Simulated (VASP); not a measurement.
# Pb (P6_3/mmc) in VASP: a series of runs

Runs on Pb. Level: PBEsol. Tasks: electric field gradients.

Everything below comes from runs of VASP 6.6.1. Logs are shortened: lines on timing, memory, paths and dates and some standing lists are left out, and cuts for length are marked.

## 1. The cell of the first run

The structure is hexagonal, space group P6_3/mmc (No. 194). Conventional cell: a = 3.550 Å, b = 3.550 Å, c = 5.590 Å, α = 90.00°, β = 90.00°, γ = 120.00°. Pb (site symmetry -6m2) has 12 Pb at 3.47 to 3.55 Å within 4.6 Å.

This isn't the form of Pb at room conditions, which is fcc.

## 2. Electric field gradients, PBEsol (equal xx and yy strain of +2 %)

INCAR

```
PREC = Accurate
ENCUT = 520
EDIFF = 1E-8
ISMEAR = -1
SIGMA = 0.08
LREAL = False
LASPH = True
NELM = 80
ALGO = Normal
ISIF = 2
LWAVE = False
LCHARG = False
GGA = PS
LEFG = True
NBANDS = 21
```

KPOINTS

```
regular mesh
0
Gamma
  14 14 8
```

POSCAR

```
Pb
1.0
    3.5496007044      0.0000000000      0.0000000000
   -1.7748003522      3.0740443833      0.0000000000
    0.0000000000      0.0000000000      5.5900000000
Pb
2
Direct
    0.3333333333      0.6666666667      0.2500000000
    0.6666666667      0.3333333333      0.7500000000
```

Potentials or basis: VASP PAW PBE potentials, release 64 (Pb_d).

Command:

```bash
> cat potpaw_PBE.64/Pb_d/POTCAR > POTCAR
> mpirun -np 1 vasp_std > vasp.out
```

OUTCAR:

```text
PREC = Accurate
   ENCUT = 520
   EDIFF = 1E-8
   ISMEAR = -1
   LREAL = False
   LASPH = True
   NELM = 80
   ISIF = 2
   GGA = PS

 ion  position               nearest neighbor table
   1  0.333  0.667  0.250-   2 3.47   2 3.47   2 3.47   2 3.47   2 3.47   2 3.47
   2  0.667  0.333  0.750-   1 3.47   1 3.47   1 3.47   1 3.47   1 3.47   1 3.47

  LATTYP: Found a hexagonal cell.
 ALAT       =     3.5496007044
 C/A-ratio  =     1.5748250199

  Lattice vectors:

 A1 = (   3.5496007044,   0.0000000000,   0.0000000000)
 A2 = (  -1.7748003522,   3.0740443833,   0.0000000000)
 A3 = (   0.0000000000,   0.0000000000,   5.5900000000)

Analysis of symmetry for initial positions (statically):
=====================================================================
 Subroutine PRICEL returns:
 Original cell was already a primitive cell.

 Routine SETGRP: Setting up the symmetry group for a
 hexagonal supercell.

 Subroutine GETGRP returns: Found 24 space group operations
 (whereof 12 operations were pure point group operations)
 out of a pool of 24 trial point group operations.

The static configuration has the point symmetry D_3d.
 The point group associated with its full space group is D_6h.

Analysis of symmetry for dynamics (positions and initial velocities):
=====================================================================
 Subroutine PRICEL returns:
 Original cell was already a primitive cell.

 Routine SETGRP: Setting up the symmetry group for a
 hexagonal supercell.

 Subroutine GETGRP returns: Found 24 space group operations
 (whereof 12 operations were pure point group operations)
 out of a pool of 24 trial point group operations.

The dynamic configuration has the point symmetry D_3d.
 The point group associated with its full space group is D_6h.

 Subroutine INISYM returns: Found 24 space group operations
 (whereof 12 operations are pure point group operations),
 and found     1 'primitive' translations

----------------------------------------------------------------------------------------

                                     Primitive cell

  volume of cell :      60.9960

  direct lattice vectors                    reciprocal lattice vectors
     3.549600704  0.000000000  0.000000000     0.281721828  0.162652173  0.000000000
    -1.774800352  3.074044383  0.000000000     0.000000000  0.325304347  0.000000000
     0.000000000  0.000000000  5.590000000     0.000000000  0.000000000  0.178890877

  length of vectors
     3.549600704  3.549600704  5.590000000     0.325304347  0.325304347  0.178890877

  position of ions in fractional coordinates (direct lattice)
     0.333333333  0.666666667  0.250000000
     0.666666667  0.333333333  0.750000000

  ion indices of the primitive-cell ions
   primitive index   ion index
                 1           1
                 2           2

----------------------------------------------------------------------------------------

 KPOINTS: regular mesh

Automatic generation of k-mesh.
 Grid dimensions read from file:
 generate k-points for:   14   14    8

 Generating k-lattice:

  Cartesian coordinates                     Fractional coordinates (reciprocal lattice)
     0.020122988  0.011618012  0.000000000     0.071428571 -0.000000000  0.000000000
     0.000000000  0.023236025  0.000000000     0.000000000  0.071428571  0.000000000
     0.000000000  0.000000000  0.022361360     0.000000000  0.000000000  0.125000000

  Length of vectors
     0.023236025  0.023236025  0.022361360

  Shift w.r.t. Gamma in fractional coordinates (k-lattice)
     0.000000000  0.000000000  0.000000000

 Subroutine IBZKPT returns following result:
 ===========================================

 Found    120 irreducible k-points:

 Following reciprocal coordinates:
            Coordinates               Weight
  0.000000  0.000000  0.000000      1.000000
  0.071429  0.000000  0.000000      6.000000
  0.142857  0.000000  0.000000      6.000000
  0.214286  0.000000  0.000000      6.000000
  0.285714  0.000000  0.000000      6.000000
  0.357143  0.000000  0.000000      6.000000
[... 16 lines left out ...]
  0.285714  0.285714  0.000000      6.000000
  0.357143  0.285714  0.000000      6.000000
 [... further k-points ...]
   k-points           NKPTS =    120   k-points in BZ     NKDIM =    120   number of bands    NBANDS=     21
   number of dos      NEDOS =    301   number of ions     NIONS =      2
   total plane-waves  NPLWV =  32928
   dimension x,y,z NGX =    28 NGY =   28 NGZ =   42
   dimension x,y,z NGXF=    56 NGYF=   56 NGZF=   84
   ions per type =               2
   NGX,Y,Z   is equivalent  to a cutoff of  13.11, 13.11, 12.49 a.u.
   NGXF,Y,Z  is equivalent  to a cutoff of  26.23, 26.23, 24.98 a.u.
 SYSTEM =  unknown system
   PREC   = accura    normal or accurate (medium, high low for compatibility)
   ISTART =      0    job   : 0-new  1-cont  2-samecut
   ICHARG =      2    charge: 1-file 2-atom 10-const
   ISPIN  =      1    spin polarized calculation?
   LNONCOLLINEAR =      F non collinear calculations
   LSORBIT =      F    spin-orbit coupling
   LASPH  =      T    aspherical Exc in radial PAW
   ENCUT  =  520.0 eV  38.22 Ry    6.18 a.u.   6.60  6.60 10.39*2*pi/ulx,y,z
   NELM   =     80;   NELMIN=  2; NELMDL= -5     # of ELM steps
   EDIFF  = 0.1E-07   stopping-criterion for ELM
   LREAL  =      F    real-space projection
   EDIFFG = 0.1E-06   stopping-criterion for IOM
   NSW    =      0    number of steps for IOM
   IBRION =     -1    ionic relax: 0-MD 1-quasi-New 2-CG
   NFREE  =      0    steps in history (QN), initial steepest desc. (CG)
   ISIF   =      2    stress and relaxation
   ISYM   =      2    0-nonsym 1-usesym 2-fastsym
   POTIM  = 0.5000    time-step for ionic-motion
   TEBEG  =    0.0;   TEEND  =   0.0 temperature during run
   PSTRESS=    0.0 pullay stress
   NELECT =      28.0000    total number of electrons
   NUPDOWN=      -1.0000    fix difference up-down
   EMIN   =  10.00;   EMAX   =-10.00  energy-range for DOS
   EFERMI =   0.00;   METHOD = LEGACY
   ISMEAR =    -1;   SIGMA  =   0.08  broadening in eV -4-tet -1-fermi 0-gaus
   EFERMI_NEDOS =   21; number of points for ismear=-14 and -15
   IALGO  =     38    algorithm
   IMIX   =      4    mixing-type and parameters
     AMIX     =   0.40;   BMIX     =  1.00
     AMIX_MAG =   1.60;   BMIX_MAG =  1.00
  volume/ion in A,a.u.               =      30.50       205.81
  Fermi-wavevector in a.u.,A,eV,Ry     =   1.262875  2.386488 21.699295  1.594853
  Thomas-Fermi vector in A             =   2.396261
   LORBIT       =      0    0 simple, 1 ext, 2 COOP (PROOUT), +10 PAW based schemes
   GGA     = PS    functional components
   LHFCALC =     F    Hartree Fock is set to
   AEXX    =    0.0000 exact exchange contribution
   IVDW    =     0    specifies the selected vdW correction
   LEPSILON=     F    determine dielectric tensor
   LRPA    =     F    only Hartree local field effects (RPA)
 non-spin polarized calculation
  energy-cutoff  :      520.00
  volume of cell :       61.00
 maximum number of plane-waves:      1677
 NGX is ok and might be reduce to    28

 number of electron      28.0000004 magnetization

 Free energy of the ion-electron system (eV)
  ---------------------------------------------------
  ext. energy  EPLUGINS =         0.00000000
  ---------------------------------------------------
  free energy    TOTEN  =        -7.96779445 eV

  energy without entropy =       -7.94259416  energy(sigma->0) =       -7.95519431

 E-fermi :   6.9802     XC(G=0): -10.3141

 val. band max:        6.9777714104   @ k =   0.4286   0.1429   0.2500
 cond. band min:       6.9834853332   @ k =   0.2143   0.0714   0.5000
 fundamental gap:      0.0057139227
 Fermi energy:         6.9802316377

 k-point     1 :       0.0000    0.0000    0.0000
  band No.  band energies     occupation
      1      -9.9779      2.00000
      2      -9.9273      2.00000
      3      -9.9257      2.00000
      4      -9.9257      2.00000
      5      -9.9023      2.00000
      6      -9.9023      2.00000
[... 13 lines left out ...]
     20      15.8233      0.00000
     21      18.4388      0.00000

 k-point     2 :       0.0714    0.0000    0.0000
  band No.  band energies     occupation
      1      -9.9755      2.00000
      2      -9.9425      2.00000
      3      -9.9149      2.00000
      4      -9.9062      2.00000
      5      -9.8989      2.00000
      6      -9.8918      2.00000
[... 13 lines left out ...]
     20      16.1578      0.00000
     21      18.0807      0.00000
[... 487 lines left out ...]
      5      -9.8452      2.00000
      6      -9.8064      2.00000
[... 13 lines left out ...]
     20      18.8848      0.00000
     21      19.0596      0.00000

 k-point    24 :       0.3571    0.2857    0.0000
  band No.  band energies     occupation
      1     -10.0513      2.00000
      2      -9.9328      2.00000
      3      -9.8957      2.00000
      4      -9.8892      2.00000
      5      -9.8598      2.00000
      6      -9.8338      2.00000
[... 13 lines left out ...]
     20      18.9074      0.00000
     21      20.8724      0.00000

 [... further k-points ...]
[... 5 lines left out ...]
  --------------------------------------------------------------------------------------
  -------------------------------------------------------------------------------------
  Total       -0.6071657     -0.6071657      0.2546590     -0.0000000      0.0000000      0.0000000
  in kB      -15.9483734    -15.9483734      6.6891071     -0.0000000      0.0000000      0.0000000
  external PRESSURE =      -8.4025466 kB  Pullay stress =       0.0000000 kB

 VOLUME and BASIS-vectors are now :
 -----------------------------------------------------------------------------
  energy-cutoff  :      520.00
  volume of cell :       61.00
      direct lattice vectors                 reciprocal lattice vectors
     3.549600704  0.000000000  0.000000000     0.281721828  0.162652173  0.000000000
    -1.774800352  3.074044383  0.000000000     0.000000000  0.325304347  0.000000000
     0.000000000  0.000000000  5.590000000     0.000000000  0.000000000  0.178890877

 POSITION                                       TOTAL-FORCE (eV/Angst)
 -----------------------------------------------------------------------------------
     -0.00000      2.04936      1.39750        -0.000000     -0.000000      0.000000
      1.77480      1.02468      4.19250         0.000000      0.000000      0.000000
 -----------------------------------------------------------------------------------
    total drift:                               -0.000000      0.000000      0.000000

  FREE ENERGIE OF THE ION-ELECTRON SYSTEM (eV)
  ---------------------------------------------------
  free  energy   TOTEN  =        -7.9677944546 eV

  energy  without entropy=       -7.9425941599  energy(sigma->0) =       -7.95519431

 Electric field gradients (V/A^2)
---------------------------------------------------------------------
 ion       V_xx      V_yy      V_zz      V_xy      V_xz      V_yz
---------------------------------------------------------------------
   1      30.495    30.496   -60.990     0.001     0.000    -0.000
   2      30.495    30.496   -60.990     0.001    -0.000     0.000
---------------------------------------------------------------------

 Electric field gradients after diagonalization (V/A^2)
 (convention: |V_zz| > |V_xx| > |V_yy|)
----------------------------------------------------------------------
 ion       V_xx      V_yy      V_zz     asymmetry (V_yy - V_xx)/ V_zz
----------------------------------------------------------------------
   1      30.496    30.494   -60.990       0.000
   2      30.496    30.494   -60.990       0.000
----------------------------------------------------------------------

           NMR quadrupolar parameters

 Cq : quadrupolar parameter    Cq=e*Q*V_zz/h
 eta: asymmetry parameters     (V_yy - V_xx)/ V_zz
 Q  : nuclear electric quadrupole moment in mb (millibarn)
----------------------------------------------------------------------
 ion       Cq(MHz)       eta       Q (mb)
----------------------------------------------------------------------
   1      -0.147       0.000       1.000
   2      -0.147       0.000       1.000
----------------------------------------------------------------------
```

Wall time 2 min (1 thread of Intel Xeon Platinum 8488C (Sapphire Rapids), shared host); peak memory 0.25 GiB.

What came out:

```
Free energy                             : -7.9678 eV
Pressure                                : -0.8 GPa
Band gap on the k mesh                  : zero (bands 14 and 15 overlap by 6.94 eV)
Largest electric field gradient by atom : Pb -61.0 V/Å²
```

Electric field gradients, principal values (V/Å²):
```tsv
atom	least	middle	greatest (by size)
1 Pb	30.494	30.496	-60.990
2 Pb	30.494	30.496	-60.990
```

Caveat: the cell differs from its parent crystal (equal xx and yy strain of +2 %); without QUAD_EFG the Cq values of the log hold for a quadrupole moment of 1 mb, not for the nuclei; the PAW data sets were made with another functional, which shifts forces and pressure a little; spin-orbit coupling is left out, which moves the levels of the heavy elements.

(Continued in part 2 of 2.)

The gap in the log of VASP goes by the Fermi energy; the results here count the filled bands.